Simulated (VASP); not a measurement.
# Cs2SiTe6 (Fm-3m) in VASP: further runs

The runs below take Cs2SiTe6 through single point, with PBE.

Program: VASP 6.6.1. These are calculated values, not measurements. Logs are shortened: lines on timing, memory, paths and dates and some standing lists are left out, and cuts for length are marked.

## 1. The cell of the first run

It takes space group Fm-3m (No. 225, cubic). Conventional cell: a = 10.985 Å, b = 10.985 Å, c = 10.985 Å, α = 90.00°, β = 90.00°, γ = 90.00°. Within 3.0 Å of Si (site symmetry m-3m) lie 6 Te at 2.31 Å. Cs (site symmetry -43m) has 12 Te at 3.91 Å and 4 Si at 4.76 Å within 5.1 Å. Te (site symmetry 4mm) has 1 Si at 2.31 Å within 3.0 Å.

## 2. Single point, PBE

Input file INCAR:

```
SYSTEM = Cs2SiTe6
PREC = Accurate
ENCUT = 500
EDIFF = 1E-6
ISMEAR = -1
SIGMA = 0.1
LREAL = .FALSE.
LASPH = .TRUE.
NELM = 120
ALGO = Normal
ISIF = 2
LWAVE = .FALSE.
LCHARG = .FALSE.
GGA = PE
NBANDS = 39
GGA_COMPAT = .FALSE.
```

Input file KPOINTS:

```
regular mesh
0
G
  3 3 3
  0 0 0
```

Input file POSCAR:

```
Cs2SiTe6
1.0
    0.0000000000      5.4923290000      5.4923290000
    5.4923290000      0.0000000000      5.4923290000
    5.4923290000      5.4923290000      0.0000000000
Si Cs Te
1 2 6
Direct
    0.0000000000      0.0000000000      0.0000000000
    0.2500000000      0.2500000000      0.2500000000
    0.7500000000      0.7500000000      0.7500000000
    0.7900000000      0.2100000000      0.2100000000
    0.2100000000      0.7900000000      0.2100000000
    0.2100000000      0.7900000000      0.7900000000
    0.7900000000      0.2100000000      0.7900000000
    0.2100000000      0.2100000000      0.7900000000
    0.7900000000      0.7900000000      0.2100000000
```

Potentials or basis: VASP PAW PBE potentials, release 64 (Si, Cs_sv, Te).

The run is started by

```bash
> cat potpaw_PBE.64/Si/POTCAR potpaw_PBE.64/Cs_sv/POTCAR potpaw_PBE.64/Te/POTCAR > POTCAR
> mpirun -np 1 vasp_std > vasp.out
```

OUTCAR:

```text
SYSTEM = Cs2SiTe6
   PREC = Accurate
   ENCUT = 500
   EDIFF = 1E-6
   ISMEAR = -1
   LREAL = .FALSE.
   LASPH = .TRUE.
   NELM = 120
   ISIF = 2
   GGA = PE

 ion  position               nearest neighbor table
   1  0.000  0.000  0.000-   4 2.31   5 2.31   6 2.31   7 2.31   8 2.31   9 2.31
   2  0.250  0.250  0.250-
   3  0.750  0.750  0.750-
   4  0.790  0.210  0.210-   1 2.31   5 3.26   7 3.26   8 3.26   9 3.26
   5  0.210  0.790  0.210-   1 2.31   4 3.26   6 3.26   8 3.26   9 3.26
   6  0.210  0.790  0.790-   1 2.31   5 3.26   7 3.26   8 3.26   9 3.26
   7  0.790  0.210  0.790-   1 2.31   4 3.26   6 3.26   8 3.26   9 3.26
   8  0.210  0.210  0.790-   1 2.31   4 3.26   5 3.26   6 3.26   7 3.26
   9  0.790  0.790  0.210-   1 2.31   4 3.26   5 3.26   6 3.26   7 3.26

  LATTYP: Found a face centered cubic cell.
 ALAT       =    10.9846580000

  Lattice vectors:

 A1 = (   0.0000000000,   5.4923290000,   5.4923290000)
 A2 = (   5.4923290000,   0.0000000000,   5.4923290000)
 A3 = (   5.4923290000,   5.4923290000,   0.0000000000)

Analysis of symmetry for initial positions (statically):
=====================================================================
 Subroutine PRICEL returns:
 Original cell was already a primitive cell.

 Routine SETGRP: Setting up the symmetry group for a
 face centered cubic supercell.

 Subroutine GETGRP returns: Found 48 space group operations
 (whereof 48 operations were pure point group operations)
 out of a pool of 48 trial point group operations.

The static configuration has the point symmetry O_h .

Analysis of symmetry for dynamics (positions and initial velocities):
=====================================================================
 Subroutine PRICEL returns:
 Original cell was already a primitive cell.

 Routine SETGRP: Setting up the symmetry group for a
 face centered cubic supercell.

 Subroutine GETGRP returns: Found 48 space group operations
 (whereof 48 operations were pure point group operations)
 out of a pool of 48 trial point group operations.

The dynamic configuration has the point symmetry O_h .

 Subroutine INISYM returns: Found 48 space group operations
 (whereof 48 operations are pure point group operations),
 and found     1 'primitive' translations

----------------------------------------------------------------------------------------

                                     Primitive cell

  volume of cell :     331.3597

  direct lattice vectors                    reciprocal lattice vectors
     0.000000000  5.492329000  5.492329000    -0.091036061  0.091036061  0.091036061
     5.492329000  0.000000000  5.492329000     0.091036061 -0.091036061  0.091036061
     5.492329000  5.492329000  0.000000000     0.091036061  0.091036061 -0.091036061

  length of vectors
     7.767326161  7.767326161  7.767326161     0.157679084  0.157679084  0.157679084

  position of ions in fractional coordinates (direct lattice)
     0.000000000  0.000000000  0.000000000
     0.250000000  0.250000000  0.250000000
     0.750000000  0.750000000  0.750000000
     0.790000000  0.210000000  0.210000000
     0.210000000  0.790000000  0.210000000
     0.210000000  0.790000000  0.790000000
     0.790000000  0.210000000  0.790000000
     0.210000000  0.210000000  0.790000000
     0.790000000  0.790000000  0.210000000

  ion indices of the primitive-cell ions
   primitive index   ion index
                 1           1
                 2           2
                 3           3
                 4           4
                 5           5
                 6           6
                 7           7
                 8           8
                 9           9

----------------------------------------------------------------------------------------

 KPOINTS: regular mesh

Automatic generation of k-mesh.
 Grid dimensions read from file:
 generate k-points for:    3    3    3

 Generating k-lattice:

  Cartesian coordinates                     Fractional coordinates (reciprocal lattice)
    -0.030345354  0.030345354  0.030345354     0.333333333  0.000000000  0.000000000
     0.030345354 -0.030345354  0.030345354     0.000000000  0.333333333  0.000000000
     0.030345354  0.030345354 -0.030345354     0.000000000  0.000000000  0.333333333

  Length of vectors
     0.052559695  0.052559695  0.052559695

  Shift w.r.t. Gamma in fractional coordinates (k-lattice)
     0.000000000  0.000000000  0.000000000

 Subroutine IBZKPT returns following result:
 ===========================================

 Found      4 irreducible k-points:

 Following reciprocal coordinates:
            Coordinates               Weight
  0.000000  0.000000  0.000000      1.000000
  0.333333  0.000000  0.000000      8.000000
  0.333333  0.333333  0.000000      6.000000
 -0.333333  0.333333  0.000000     12.000000
   k-points           NKPTS =      4   k-points in BZ     NKDIM =      4   number of bands    NBANDS=     39
   number of dos      NEDOS =    301   number of ions     NIONS =      9
   total plane-waves  NPLWV = 216000
   dimension x,y,z NGX =    60 NGY =   60 NGZ =   60
   dimension x,y,z NGXF=   120 NGYF=  120 NGZF=  120
   ions per type =               1   2   6
   NGX,Y,Z   is equivalent  to a cutoff of  12.84, 12.84, 12.84 a.u.
   NGXF,Y,Z  is equivalent  to a cutoff of  25.68, 25.68, 25.68 a.u.
 SYSTEM =  Cs2SiTe6
   PREC   = accura    normal or accurate (medium, high low for compatibility)
   ISTART =      0    job   : 0-new  1-cont  2-samecut
   ICHARG =      2    charge: 1-file 2-atom 10-const
   ISPIN  =      1    spin polarized calculation?
   LNONCOLLINEAR =      F non collinear calculations
   LSORBIT =      F    spin-orbit coupling
   LASPH  =      T    aspherical Exc in radial PAW
   ENCUT  =  500.0 eV  36.75 Ry    6.06 a.u.  14.16 14.16 14.16*2*pi/ulx,y,z
   NELM   =    120;   NELMIN=  2; NELMDL= -5     # of ELM steps
   EDIFF  = 0.1E-05   stopping-criterion for ELM
   LREAL  =      F    real-space projection
   EDIFFG = 0.1E-04   stopping-criterion for IOM
   NSW    =      0    number of steps for IOM
   IBRION =     -1    ionic relax: 0-MD 1-quasi-New 2-CG
   NFREE  =      0    steps in history (QN), initial steepest desc. (CG)
   ISIF   =      2    stress and relaxation
   ISYM   =      2    0-nonsym 1-usesym 2-fastsym
   POTIM  = 0.5000    time-step for ionic-motion
   TEBEG  =    0.0;   TEEND  =   0.0 temperature during run
   PSTRESS=    0.0 pullay stress
   NELECT =      58.0000    total number of electrons
   NUPDOWN=      -1.0000    fix difference up-down
   EMIN   =  10.00;   EMAX   =-10.00  energy-range for DOS
   EFERMI =   0.00;   METHOD = LEGACY
   ISMEAR =    -1;   SIGMA  =   0.10  broadening in eV -4-tet -1-fermi 0-gaus
   EFERMI_NEDOS =   21; number of points for ismear=-14 and -15
   IALGO  =     38    algorithm
   IMIX   =      4    mixing-type and parameters
     AMIX     =   0.40;   BMIX     =  1.00
     AMIX_MAG =   1.60;   BMIX_MAG =  1.00
  volume/ion in A,a.u.               =      36.82       248.46
  Fermi-wavevector in a.u.,A,eV,Ry     =   0.915766  1.730546 11.410206  0.838626
  Thomas-Fermi vector in A             =   2.040544
   LORBIT       =      0    0 simple, 1 ext, 2 COOP (PROOUT), +10 PAW based schemes
   GGA     = PE    functional components
   LHFCALC =     F    Hartree Fock is set to
   AEXX    =    0.0000 exact exchange contribution
   IVDW    =     0    specifies the selected vdW correction
   LEPSILON=     F    determine dielectric tensor
   LRPA    =     F    only Hartree local field effects (RPA)
 non-spin polarized calculation
  energy-cutoff  :      500.00
  volume of cell :      331.36
 maximum number of plane-waves:      8423
 NGX is ok and might be reduce to    60

 number of electron      57.9999999 magnetization

 Free energy of the ion-electron system (eV)
  ---------------------------------------------------
  ext. energy  EPLUGINS =         0.00000000
  ---------------------------------------------------
  free energy    TOTEN  =       -23.46396043 eV

  energy without entropy =      -23.32566919  energy(sigma->0) =      -23.39481481

 E-fermi :   3.9136     XC(G=0):  -8.4476

 val. band max:        3.7223541440   @ k =   0.0000   0.0000   0.0000
 cond. band min:       4.1089319124   @ k =  -0.3333   0.3333   0.0000
 fundamental gap:      0.3865777684
 Fermi energy:         3.9135667582

 k-point     1 :       0.0000    0.0000    0.0000
  band No.  band energies     occupation
      1     -17.3414      2.00000
      2     -17.3301      2.00000
      3     -10.4269      2.00000
      4      -7.4938      2.00000
      5      -7.4938      2.00000
      6      -7.4938      2.00000
[... 31 lines left out ...]
     38       7.7543      0.00000
     39       7.7543      0.00000

 k-point     2 :       0.3333    0.0000    0.0000
  band No.  band energies     occupation
      1     -17.3382      2.00000
      2     -17.3326      2.00000
      3     -10.4224      2.00000
      4      -7.5946      2.00000
      5      -7.4940      2.00000
      6      -7.4940      2.00000
[... 31 lines left out ...]
     38       8.5670      0.00000
     39       8.9621      0.00000

 k-point     3 :       0.3333    0.3333    0.0000
  band No.  band energies     occupation
      1     -17.3381      2.00000
      2     -17.3325      2.00000
      3     -10.4212      2.00000
      4      -7.5479      2.00000
      5      -7.5479      2.00000
      6      -7.5195      2.00000
[... 31 lines left out ...]
     38       8.8343      0.00000
     39       8.8343      0.00000

 k-point     4 :      -0.3333    0.3333    0.0000
  band No.  band energies     occupation
      1     -17.3352      2.00000
      2     -17.3352      2.00000
      3     -10.4195      2.00000
      4      -7.5919      2.00000
      5      -7.5388      2.00000
      6      -7.5222      2.00000
[... 31 lines left out ...]
     38       8.9614      0.00000
     39       9.2469      0.00000

------------------------ aborting loop because EDIFF is reached ----------------------------------------

  FORCE on cell =-STRESS in cart. coord.  units (eV):
  Direction    XX          YY          ZZ          XY          YZ          ZX
  --------------------------------------------------------------------------------------
  -------------------------------------------------------------------------------------
  Total       23.8296355     23.8296355     23.8296355      0.0000000      0.0000000      0.0000000
  in kB      115.2201279    115.2201279    115.2201279      0.0000000      0.0000000      0.0000000
  external PRESSURE =     115.2201279 kB  Pullay stress =       0.0000000 kB

 VOLUME and BASIS-vectors are now :
 -----------------------------------------------------------------------------
  energy-cutoff  :      500.00
  volume of cell :      331.36
      direct lattice vectors                 reciprocal lattice vectors
     0.000000000  5.492329000  5.492329000    -0.091036061  0.091036061  0.091036061
     5.492329000  0.000000000  5.492329000     0.091036061 -0.091036061  0.091036061
     5.492329000  5.492329000  0.000000000     0.091036061  0.091036061 -0.091036061

 POSITION                                       TOTAL-FORCE (eV/Angst)
 -----------------------------------------------------------------------------------
      0.00000      0.00000      0.00000         0.000000      0.000000      0.000000
      2.74616      2.74616      2.74616        -0.000000      0.000000     -0.000000
      8.23849      8.23849      8.23849        -0.000000      0.000000      0.000000
      2.30678      5.49233      5.49233         4.232877      0.000000      0.000000
      5.49233      2.30678      5.49233         0.000000      4.232877      0.000000
      8.67788      5.49233      5.49233        -4.232877      0.000000      0.000000
      5.49233      8.67788      5.49233         0.000000     -4.232877      0.000000
      5.49233      5.49233      2.30678         0.000000      0.000000      4.232877
      5.49233      5.49233      8.67788         0.000000      0.000000     -4.232877
 -----------------------------------------------------------------------------------
    total drift:                               -0.000000     -0.000000     -0.000000

  FREE ENERGIE OF THE ION-ELECTRON SYSTEM (eV)
  ---------------------------------------------------
  free  energy   TOTEN  =       -23.4639604313 eV

  energy  without entropy=      -23.3256691859  energy(sigma->0) =      -23.39481481
```

It took 1.8 min on 1 thread of Intel Xeon (Emerald Rapids), shared host; peak memory 0.5 GiB.

Results:

- Free energy: -23.4640 eV
- Pressure: 11.5 GPa
- Largest force: 4.233 eV/Å
- Band gap on the k mesh: 0.39 eV (least direct gap 0.47 eV)

Forces in eV/Å, atoms in the order of the input:
```
Si   0.000  0.000  0.000
Cs   0.000  0.000  0.000
Cs   0.000  0.000  0.000
Te   4.233  0.000  0.000
Te   0.000  4.233  0.000
Te  -4.233  0.000  0.000
Te   0.000 -4.233  0.000
Te   0.000  0.000  4.233
Te   0.000  0.000 -4.233
```

Levels at points of the mesh, in eV from the valence-band top:
| k point | band 26 | band 27 | band 28 | band 29 | band 30 | band 31 | band 32 | band 33 |
| --- | --- | --- | --- | --- | --- | --- | --- | --- |
| (0.00, 0.00, 0.00) | -0.03 | -0.03 | 0.00 | 0.00 | 1.32 | 1.32 | 1.32 | 1.73 |

Caveat: the cell stands under pressure; spin-orbit coupling is left out, which moves the levels of the heavy elements; an odd mesh through Γ misses points on the zone boundary, where band edges can lie; forces of over 1 eV/Å act on the atoms, so gaps and moduli don't describe the material at rest.

## 3. Single point, PBE

Input file INCAR:

```
SYSTEM = Cs2SiTe6
PREC     = Accurate       ! precision mode
ENCUT    = 500            ! plane-wave cutoff, eV
EDIFF    = 1E-6           ! SCF threshold, eV
ISMEAR   = 0              ! smearing method
SIGMA    = 0.01           ! smearing width, eV
LREAL    = .FALSE.        ! projectors in reciprocal space
LASPH    = .TRUE.         ! aspherical terms in the spheres
NELM     = 120            ! most SCF steps
ALGO     = Normal         ! electronic algorithm
ISIF     = 2              ! what is computed and relaxed
LWAVE    = .FALSE.        ! write WAVECAR
LCHARG   = .FALSE.        ! write CHGCAR
GGA      = PE             ! functional
ISYM     = 0            
NBANDS   = 39             ! bands
GGA_COMPAT= .FALSE.
```

Input file KPOINTS:

```
Automatic mesh
0
G
  3 3 3
  0 0 0
```

POSCAR is that of step 2.

Potentials or basis: VASP PAW PBE potentials, release 64 (Si, Cs_sv, Te).

The run is started by

```bash
> cat potpaw_PBE.64/Si/POTCAR potpaw_PBE.64/Cs_sv/POTCAR potpaw_PBE.64/Te/POTCAR > POTCAR
> mpirun -np 1 vasp_std > vasp.out
```

It took 5.3 min on 1 thread of Intel Xeon (Emerald Rapids), shared host; peak memory 0.55 GiB.

The run converged. Its results:

```yaml
Free_energy: -23.4222 eV
Pressure: 11.5 GPa
Largest_force: 4.128 eV/Å
Band_gap_on_the_k_mesh: 0.36 eV (least direct gap 0.45 eV)
```

Forces on the atoms (eV/Å):
```
Si   0.000  0.000  0.000
Cs   0.000  0.000  0.000
Cs   0.000  0.000  0.000
Te   4.128  0.000  0.000
Te   0.000  4.128  0.000
Te  -4.128  0.000  0.000
Te   0.000 -4.128  0.000
Te   0.000  0.000  4.128
Te   0.000  0.000 -4.128
```

Levels at points of the mesh, in eV from the valence-band top:
```csv
k point,band 25,band 26,band 27,band 28,band 29,band 30,band 31,band 32,band 33,band 34
"(0.00, 0.00, 0.00)",-0.05,-0.05,-0.05,0.00,0.00,1.30,1.30,1.30,1.72,3.51
```

Caveat: the cell stands under pressure; spin-orbit coupling is left out, which moves the levels of the heavy elements; an odd mesh through Γ misses points on the zone boundary, where band edges can lie; forces of over 1 eV/Å act on the atoms, so gaps and moduli don't describe the material at rest.
